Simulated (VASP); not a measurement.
# SnSe2 (P-3m1) in VASP: a series of runs, part 2 of 2

VASP 6.6.1.

## Step 3: Relaxation of cell and atoms, PBE

This run uses another cell than the first one, of 25.73 Å³/atom.

Contents of INCAR:

```
PREC = Accurate
ENCUT = 500
EDIFF = 1E-7
ISMEAR = 0
SIGMA = 0.01
LREAL = False
LASPH = True
NELM = 120
ALGO = Normal
ISIF = 3
LWAVE = False
LCHARG = False
GGA = PE
IBRION = 2
NSW = 80
EDIFFG = -0.03
GGA_COMPAT = False
NELMIN = 4
```

Contents of KPOINTS:

```
Automatic mesh
0
Gamma
  6 6 4
```

Contents of POSCAR:

```
SnSe2
1.0
    3.8110000000      0.0000000000      0.0000000000
   -1.9055000000      3.3004230000      0.0000000000
    0.0000000000      0.0000000000      6.1360000000
Sn Se
1 2
Direct
    0.0000000000      0.0000000000      0.0000000000
    0.3333333333      0.6666666667      0.2490000000
    0.6666666667      0.3333333333      0.7510000000
```

Potentials or basis: VASP PAW PBE potentials, release 64 (Sn_d, Se).

Command:

```console
$ cat potpaw_PBE.64/Sn_d/POTCAR potpaw_PBE.64/Se/POTCAR > POTCAR
$ mpirun -np 1 vasp_std > vasp.out
```

OUTCAR:

```text
PREC = Accurate
   ENCUT = 500
   EDIFF = 1E-7
   ISMEAR = 0
   LREAL = False
   LASPH = True
   NELM = 120
   ISIF = 3
   GGA = PE
   IBRION = 2
   NSW = 80
   EDIFFG = -0.03
   NELMIN = 4

 ion  position               nearest neighbor table
   1  0.000  0.000  0.000-   2 2.68   3 2.68   3 2.68   2 2.68   3 2.68   2 2.68
   2  0.333  0.667  0.249-   1 2.68   1 2.68   1 2.68
   3  0.667  0.333  0.751-   1 2.68   1 2.68   1 2.68

  LATTYP: Found a hexagonal cell.
 ALAT       =     3.8110000000
 C/A-ratio  =     1.6100760955

  Lattice vectors:

 A1 = (   3.8110000000,   0.0000000000,   0.0000000000)
 A2 = (  -1.9055000000,   3.3004230000,   0.0000000000)
 A3 = (   0.0000000000,   0.0000000000,   6.1360000000)

Analysis of symmetry for initial positions (statically):
=====================================================================
 Subroutine PRICEL returns:
 Original cell was already a primitive cell.

 Routine SETGRP: Setting up the symmetry group for a
 hexagonal supercell.

 Subroutine GETGRP returns: Found 12 space group operations
 (whereof 12 operations were pure point group operations)
 out of a pool of 24 trial point group operations.

The static configuration has the point symmetry D_3d.

Analysis of symmetry for dynamics (positions and initial velocities):
=====================================================================
 Subroutine PRICEL returns:
 Original cell was already a primitive cell.

 Routine SETGRP: Setting up the symmetry group for a
 hexagonal supercell.

 Subroutine GETGRP returns: Found 12 space group operations
 (whereof 12 operations were pure point group operations)
 out of a pool of 24 trial point group operations.

The dynamic configuration has the point symmetry D_3d.

 Subroutine INISYM returns: Found 12 space group operations
 (whereof 12 operations are pure point group operations),
 and found     1 'primitive' translations

----------------------------------------------------------------------------------------

                                     Primitive cell

[... 107 lines left out ...]
   EFERMI_NEDOS =   21; number of points for ismear=-14 and -15
   IALGO  =     38    algorithm
   IMIX   =      4    mixing-type and parameters
     AMIX     =   0.40;   BMIX     =  1.00
     AMIX_MAG =   1.60;   BMIX_MAG =  1.00
  volume/ion in A,a.u.               =      25.73       173.61
  Fermi-wavevector in a.u.,A,eV,Ry     =   1.139116  2.152617 17.654721  1.297585
  Thomas-Fermi vector in A             =   2.275820
   LORBIT       =      0    0 simple, 1 ext, 2 COOP (PROOUT), +10 PAW based schemes
   GGA     = PE    functional components
   LHFCALC =     F    Hartree Fock is set to
   AEXX    =    0.0000 exact exchange contribution
   IVDW    =     0    specifies the selected vdW correction
   LEPSILON=     F    determine dielectric tensor
   LRPA    =     F    only Hartree local field effects (RPA)
 conjugate gradient relaxation of ions
 non-spin polarized calculation
 Gauss-broadening in eV      SIGMA  =   0.01
  energy-cutoff  :      500.00
  volume of cell :       77.18
 maximum number of plane-waves:      1968
   NGX = 13   NGY = 13   NGZ = 23

--------------------------------------- Ionic step        1  -------------------------------------------

 number of electron      26.0000006 magnetization

 Free energy of the ion-electron system (eV)
  ---------------------------------------------------
  ext. energy  EPLUGINS =         0.00000000
  ---------------------------------------------------
  free energy    TOTEN  =       -11.73726034 eV

  energy without entropy =      -11.73726034  energy(sigma->0) =      -11.73726034

 E-fermi :   4.2758     XC(G=0):  -9.4529

 val. band max:        4.1710534456   @ k =   0.0000   0.0000   0.0000
 cond. band min:       4.9863073077   @ k =   0.5000   0.0000   0.2500
 fundamental gap:      0.8152538621
 Fermi energy:         4.2757731689

 k-point     1 :       0.0000    0.0000    0.0000
  band No.  band energies     occupation
      1     -17.0975      2.00000
      2     -17.0975      2.00000
      3     -17.0595      2.00000
      4     -17.0439      2.00000
      5     -17.0439      2.00000
      6      -9.8263      2.00000
[... 573 lines left out ...]
  FREE ENERGIE OF THE ION-ELECTRON SYSTEM (eV)
  ---------------------------------------------------
  free  energy   TOTEN  =       -11.8461328981 eV

  energy  without entropy=      -11.8461328981  energy(sigma->0) =      -11.84613290

[... ionic steps 4 to 14 ...]

--------------------------------------- Ionic step       15  -------------------------------------------

 number of electron      26.0000011 magnetization

------------------------ aborting loop because EDIFF is reached ----------------------------------------
[... 69 lines left out ...]
--------------------------------------- Ionic step       17  -------------------------------------------

 number of electron      26.0000012 magnetization

 Free energy of the ion-electron system (eV)
  ---------------------------------------------------
  ext. energy  EPLUGINS =         0.00000000
  ---------------------------------------------------
  free energy    TOTEN  =       -11.86192950 eV

  energy without entropy =      -11.86192950  energy(sigma->0) =      -11.86192950

 E-fermi :   2.7539     XC(G=0):  -8.6753

 val. band max:        2.6637075193   @ k =   0.1667   0.0000   0.0000
 cond. band min:       3.3549650294   @ k =   0.5000   0.0000   0.5000
 fundamental gap:      0.6912575102
 Fermi energy:         2.7539070074

 k-point     1 :       0.0000    0.0000    0.0000
  band No.  band energies     occupation
      1     -18.4574      2.00000
      2     -18.4574      2.00000
      3     -18.4266      2.00000
      4     -18.4170      2.00000
      5     -18.4170      2.00000
      6     -10.6854      2.00000
[... 499 lines left out ...]
  FREE ENERGIE OF THE ION-ELECTRON SYSTEM (eV)
  ---------------------------------------------------
  free  energy   TOTEN  =       -11.8619294964 eV

  energy  without entropy=      -11.8619294964  energy(sigma->0) =      -11.86192950

 reached required accuracy - stopping structural energy minimisation
```

It took 5.2 min on 1 thread of Intel Xeon 8481C, shared host; peak memory 0.21 GiB.

What came out:

```
Free energy                           : -11.8619 eV
Relaxed volume                        : 29.83 Å³/atom
Relaxed cell                          : a = 3.875 Å, b = 3.875 Å, c = 6.883 Å, α = 90.00°, β = 90.00°, γ = 120.00°
Space group after relaxing (to 0.1 Å) : P-3m1 (No. 164)
Energy gained by relaxing             : 41.6 meV/atom
Ionic steps                           : 17
Pressure after relaxing               : 0.0 GPa
Largest force after relaxing          : 0.009 eV/Å
Band gap on the k mesh                : 0.69 eV (least direct gap 1.09 eV)
```

Forces on the atoms (eV/Å):
```
Sn   0.000  0.000  0.000
Se   0.000  0.000 -0.009
Se   0.000  0.000  0.009
```

The path:
```
step  energy change (eV)  largest force (eV/Å)  pressure (GPa)  volume (Å³)
   1              0.0000                0.7963            5.65        77.18
   2             -0.0417                0.6329           -3.31        87.77
   3             -0.1089                0.0725            0.01        82.79
   4             -0.1089                0.0575            0.10        82.67
   5             -0.1099                0.0662            0.11        82.79
   6             -0.1123                0.0920            0.14        83.13
   7             -0.1135                0.1436            0.22        83.78
   8             -0.1137                0.1274            0.19        83.59
   9             -0.1145                0.1224            0.18        83.78
  10             -0.1167                0.1065            0.12        84.35
  11             -0.1201                0.0744            0.03        85.50
  12             -0.1234                0.0060           -0.08        87.81
  13             -0.1235                0.0126           -0.10        88.45
  14             -0.1243                0.0245            0.08        88.81
  15             -0.1244                0.0307            0.17        89.00
  16             -0.1244                0.0555           -0.14        90.08
  17             -0.1247                0.0093            0.03        89.50
```

Final structure:
```xyz
3
Lattice="3.8750 0.0000 0.0000 -1.9375 3.3558 0.0000 0.0000 0.0000 6.8830" Properties=species:S:1:pos:R:3 pbc="T T T"
Sn    0.0000    0.0000    0.0000
Se    0.0000    2.2372    1.5948
Se    1.9375    1.1186    5.2882
```

Caveat: the volume moved by over 15 % at a fixed basis, so the end points are rough; semilocal functionals underestimate gaps, and a narrow one can read as zero; spin-orbit coupling is left out, which moves the levels of the heavy elements; this functional lacks dispersion, which binds layers or chains, so the pressure and a relaxed spacing across them are unreliable. A k mesh can miss the band edges.
